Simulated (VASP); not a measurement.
# GaN (Pm-3m) in VASP: further runs, part 2 of 2

VASP 6.6.1.

### Step 4. Single point, PBE-based screened hybrid with 5 % exact exchange

POSCAR

```
GaN
1.0
    2.6955546006      0.0000000000      0.0000000000
    0.0000000000      2.6955546006      0.0000000000
    0.0000000000      0.0000000000      2.6955546006
Ga N
1 1
Direct
    0.0000000000      0.0000000000      0.0000000000
    0.5000000000      0.5000000000      0.5000000000
```

INCAR.step1

```
PREC = Accurate
ENCUT = 520
EDIFF = 1E-5
ISMEAR = -1
SIGMA = 0.02
LREAL = False
LASPH = True
NELM = 120
ALGO = Normal
ISIF = 2
LWAVE = True
GGA = PE
NBANDS = 16
GGA_COMPAT = False
```

INCAR.step2

```
PREC = Accurate
ENCUT = 520
EDIFF = 1E-6
ISMEAR = -1
SIGMA = 0.02
LREAL = False
LASPH = True
NELM = 120
ALGO = Normal
ISIF = 2
LWAVE = False
LCHARG = True
GGA = PE
LHFCALC = True
AEXX = 0.05
HFSCREEN = 0.3
PRECFOCK = Normal
LELF = True
LVHAR = True
ISTART = 1
NBANDS = 16
GGA_COMPAT = False
```

KPOINTS

```
Automatic mesh
0
Gamma
  4 4 4
```

Run with:

```sh
$ cat potpaw_PBE.64/Ga_d/POTCAR potpaw_PBE.64/N/POTCAR > POTCAR
$ cp INCAR.step1 INCAR
$ mpirun -np 1 vasp_std > vasp.out
$ cp INCAR.step2 INCAR
$ mpirun -np 1 vasp_std > vasp.out
```

It took 4.2 min on 1 thread of Intel Xeon 8259CL, shared host; peak memory 0.24 GiB.

The run converged. Its results:

```yaml
Free_energy: -9.3229 eV
Pressure: 6.7 GPa
Band_gap_on_the_k_mesh: zero (bands 9 and 10 overlap by 1.71 eV)
```

Levels at points of the mesh, in eV from the Fermi level:
```csv
k point,band 6,band 7,band 8,band 9,band 10,band 11,band 12,band 13
"(0.00, 0.00, 0.00)",-15.71,-1.71,-1.70,-1.70,-1.70,9.85,9.85,14.18
"(0.50, 0.00, 0.00)",-15.57,-10.10,-0.20,-0.20,3.60,5.25,10.92,10.92
"(0.50, 0.50, 0.00)",-12.60,-6.94,-6.94,-2.83,0.23,8.54,8.54,13.80
"(0.50, 0.50, 0.50)",-12.37,-3.51,-3.51,-3.51,1.19,1.19,1.19,3.28
```

Caveat: the k points lie up to 0.58 Å⁻¹ apart, too coarse for converged energies and pressures of a metal; the structure was generated, so it needn't be the stable form of GaN; the PAW data sets were made with another functional, which shifts forces and pressure a little.

### Step 5. Single point, PBE-based screened hybrid with 5 % exact exchange

POSCAR is that of step 4.

INCAR.step1

```
SYSTEM = GaN
  PREC = Accurate
  ENCUT = 520
  EDIFF = 1E-5
  ISMEAR = -1
  SIGMA = 0.02
  LREAL = .FALSE.
  LASPH = .TRUE.
  NELM = 120
  ALGO = Normal
  ISIF = 2
  LWAVE = .TRUE.
  LCHARG = .FALSE.
  NBANDS = 16
  GGA = PE
  GGA_COMPAT = .FALSE.
```

INCAR.step2

```
SYSTEM = GaN
  PREC = Accurate
  ENCUT = 520
  EDIFF = 1E-6
  ISMEAR = -1
  SIGMA = 0.02
  LREAL = .FALSE.
  LASPH = .TRUE.
  NELM = 120
  ALGO = Normal
  ISIF = 2
  LWAVE = .FALSE.
  LCHARG = .FALSE.
  GGA = PE
  LHFCALC = .TRUE.
  AEXX = 0.05
  HFSCREEN = 0.1
  PRECFOCK = Normal
  NBANDS = 16
  ISTART = 1
  GGA_COMPAT = .FALSE.
```

KPOINTS

```
regular mesh
0
G
  4 4 4
  0 0 0
```

Potentials or basis: VASP PAW PBE potentials, release 64 (Ga_d, N).

Run with:

```sh
$ cat potpaw_PBE.64/Ga_d/POTCAR potpaw_PBE.64/N/POTCAR > POTCAR
$ cp INCAR.step1 INCAR
$ mpirun -np 1 vasp_std > vasp.out
$ cp INCAR.step2 INCAR
$ mpirun -np 1 vasp_std > vasp.out
```

OUTCAR:

```text
SYSTEM = GaN
   PREC = Accurate
   ENCUT = 520
   EDIFF = 1E-6
   ISMEAR = -1
   LREAL = .FALSE.
   LASPH = .TRUE.
   NELM = 120
   ISIF = 2
   GGA = PE
   LHFCALC = .TRUE.
   AEXX = 0.05
   HFSCREEN = 0.1
   PRECFOCK = Normal
   ISTART = 1

 ion  position               nearest neighbor table
   1  0.000  0.000  0.000-   2 2.33   2 2.33   2 2.33   2 2.33   2 2.33   2 2.33   2 2.33   2 2.33

   2  0.500  0.500  0.500-   1 2.33   1 2.33   1 2.33   1 2.33   1 2.33   1 2.33   1 2.33   1 2.33

  LATTYP: Found a simple cubic cell.
 ALAT       =     2.6955546006

  Lattice vectors:

 A1 = (   2.6955546006,   0.0000000000,   0.0000000000)
 A2 = (   0.0000000000,   2.6955546006,   0.0000000000)
 A3 = (   0.0000000000,   0.0000000000,   2.6955546006)

Analysis of symmetry for initial positions (statically):
=====================================================================
 Subroutine PRICEL returns:
 Original cell was already a primitive cell.

 Routine SETGRP: Setting up the symmetry group for a
 simple cubic supercell.

[... 154 lines left out ...]
  free energy    TOTEN  =        -9.48570805 eV

  energy without entropy =       -9.48061384  energy(sigma->0) =       -9.48316094

 E-fermi :   8.5467     XC(G=0): -12.4997

 val. band max:        8.2999447369   @ k =   0.5000   0.0000   0.0000
 cond. band min:       8.5534412994   @ k =   0.5000   0.2500   0.0000
 fundamental gap:      0.2534965625
 Fermi energy:         8.5467120062

 k-point     1 :       0.0000    0.0000    0.0000
  band No.  band energies     occupation
      1      -9.7247      2.00000
      2      -7.7978      2.00000
      3      -7.7978      2.00000
      4      -7.2396      2.00000
      5      -7.2396      2.00000
      6      -7.2396      2.00000
[... 167 lines left out ...]
      3      -7.7449      2.00000
      4      -7.0807      2.00000
      5      -7.0807      2.00000
      6      -3.9008      2.00000
[... 8 lines left out ...]
     15      28.7280      0.00000
     16      28.7280      0.00000

------------------------ aborting loop because EDIFF is reached ----------------------------------------

  FORCE on cell =-STRESS in cart. coord.  units (eV):
  Direction    XX          YY          ZZ          XY          YZ          ZX
  --------------------------------------------------------------------------------------
  -------------------------------------------------------------------------------------
  Total        0.7841661      0.7841661      0.7841661     -0.0000000      0.0000000     -0.0000000
  in kB       64.1466905     64.1466905     64.1466905     -0.0000000      0.0000000     -0.0000000
  external PRESSURE =      64.1466905 kB  Pullay stress =       0.0000000 kB

 VOLUME and BASIS-vectors are now :
 -----------------------------------------------------------------------------
  energy-cutoff  :      520.00
  volume of cell :       19.59
      direct lattice vectors                 reciprocal lattice vectors
     2.695554601  0.000000000  0.000000000     0.370981170  0.000000000  0.000000000
     0.000000000  2.695554601  0.000000000     0.000000000  0.370981170  0.000000000
     0.000000000  0.000000000  2.695554601     0.000000000  0.000000000  0.370981170

 POSITION                                       TOTAL-FORCE (eV/Angst)
 -----------------------------------------------------------------------------------
      0.00000      0.00000      0.00000         0.000000      0.000000      0.000000
      1.34778      1.34778      1.34778         0.000000      0.000000      0.000000
 -----------------------------------------------------------------------------------
    total drift:                               -0.000001     -0.000001     -0.000001

  FREE ENERGIE OF THE ION-ELECTRON SYSTEM (eV)
  ---------------------------------------------------
  free  energy   TOTEN  =        -9.4857080465 eV

  energy  without entropy=       -9.4806138354  energy(sigma->0) =       -9.48316094
```

It took 3.9 min on 1 thread of Intel Xeon 8259CL, shared host; peak memory 0.24 GiB.

Results:

```
Free energy            : -9.4857 eV
Pressure               : 6.4 GPa
Band gap on the k mesh : zero (bands 9 and 10 overlap by 1.74 eV)
```

Caveat: the k points lie up to 0.58 Å⁻¹ apart, too coarse for converged energies and pressures of a metal; the structure was generated, so it needn't be the stable form of GaN; the PAW data sets were made with another functional, which shifts forces and pressure a little.

### Step 6. The runs side by side

| level | k mesh | cutoff (eV) | smearing | grid for exact exchange (PRECFOCK) | share of exact exchange | screening parameter | gap on the mesh (eV) | pressure (GPa) |
| --- | --- | --- | --- | --- | --- | --- | --- | --- |
| r2SCAN | 6 × 6 × 6 | 660 | gaussian 0.2 eV | - | - | - | none | 1.1 |
| HSE06 | 4 × 4 × 4 | 520 | fermi-dirac 0.02 eV | Normal | 0.25 | 0.2079 1/Å | none | 0.1 |
| PBE-based screened hybrid with 5 % exact exchange | 4 × 4 × 4 | 520 | fermi-dirac 0.02 eV | Normal | 0.05 | 0.3 1/Å | none | 6.7 |
| PBE-based screened hybrid with 5 % exact exchange | 4 × 4 × 4 | 520 | fermi-dirac 0.02 eV | Normal | 0.05 | 0.1 1/Å | none | 6.4 |

Alike in all rows: task single point; potentials or basis VASP PAW PBE potentials, release 64 (Ga_d, N); no spin polarisation; cell as given.

Caveats: all runs use coarse meshes; the structure was generated, so it needn't be the stable form of GaN; the PAW data sets were made with another functional, which shifts forces and pressure a little.

Absolute energies hang on the potentials; compare differences alone.

The gap in the log of VASP goes by the Fermi energy; the results here count the filled bands.